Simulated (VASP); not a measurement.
Write the native input for VASP 6.6.1 that does the following.

* Task: single point
* Functional: PBE
* Potentials or basis: VASP PAW PBE potentials, release 64 (N, In_d, As)
* Cutoff: 520 eV
* k mesh: 6 × 6 × 6
* Occupations: fermi-dirac, width 0.02 eV
* Spin: non-collinear spin, zero start, spin-orbit coupling
* Starting moments: [[0.0, 0.0, 0.0], [0.0, 0.0, 0.0], [0.0, 0.0, 0.0], [0.0, 0.0, 0.0]] μB
* Dipole correction: no
* Further INCAR settings: ALGO = Normal; EDIFF = 1e-06; NBANDS = 50

The structure of In2AsN lies in POSCAR:

```
In2AsN
1.0
    3.9291293701      0.0000000000      0.0000000000
    0.0000000000      3.9291293701      0.0000000000
    0.0000000000      0.0000000000      5.5226331427
N In As
1 2 1
Direct
    0.0000000000      0.0000000000      0.0000000000
    0.0000000000      0.5000000000      0.8002685073
    0.5000000000      0.0000000000      0.1997314927
    0.5000000000      0.5000000000      0.5000000000
```

One way to write it, as run:

INCAR

```
SYSTEM = In2AsN
PREC     = Accurate       ! precision mode
ENCUT    = 520            ! plane-wave cutoff, eV
EDIFF    = 1E-6           ! SCF threshold, eV
ISMEAR   = -1             ! smearing method
SIGMA    = 0.02           ! smearing width, eV
LREAL    = .FALSE.        ! projectors in reciprocal space
LASPH    = .TRUE.         ! aspherical terms in the spheres
NELM     = 150            ! most SCF steps
ALGO     = Normal         ! electronic algorithm
ISIF     = 2              ! what is computed and relaxed
LWAVE    = .FALSE.        ! write WAVECAR
LCHARG   = .FALSE.        ! write CHGCAR
MAGMOM   = 0 0 0 0 0 0 0 0 0 0 0 0 ! initial moments
LORBIT   = 11             ! projections on sites
LSORBIT  = .TRUE.         ! spin-orbit coupling
GGA_COMPAT= .FALSE.      
LORBMOM  = .TRUE.       
GGA      = PE             ! functional
NBANDS   = 50             ! bands
```

KPOINTS

```
Automatic mesh
0
G
  6 6 6
  0 0 0
```

Potentials or basis: VASP PAW PBE potentials, release 64 (N, In_d, As).

Run with:

```console
$ cat potpaw_PBE.64/N/POTCAR potpaw_PBE.64/In_d/POTCAR potpaw_PBE.64/As/POTCAR > POTCAR
$ mpirun -np 1 vasp_ncl > vasp.out
```

Results of the run:

```yaml
Pressure: 2.8 GPa
Largest_force: 0.033 eV/Å
Net_moment: 0.00 μB per cell
Valence_electrons_inside_the_program's_atomic_spheres: N 3.57; In 11.44; As 2.87
```

It took 3.9 min on 1 thread of Intel(R) Xeon(R) 6975P-C (Granite Rapids), with other jobs on the host, peak memory 0.53 GiB.
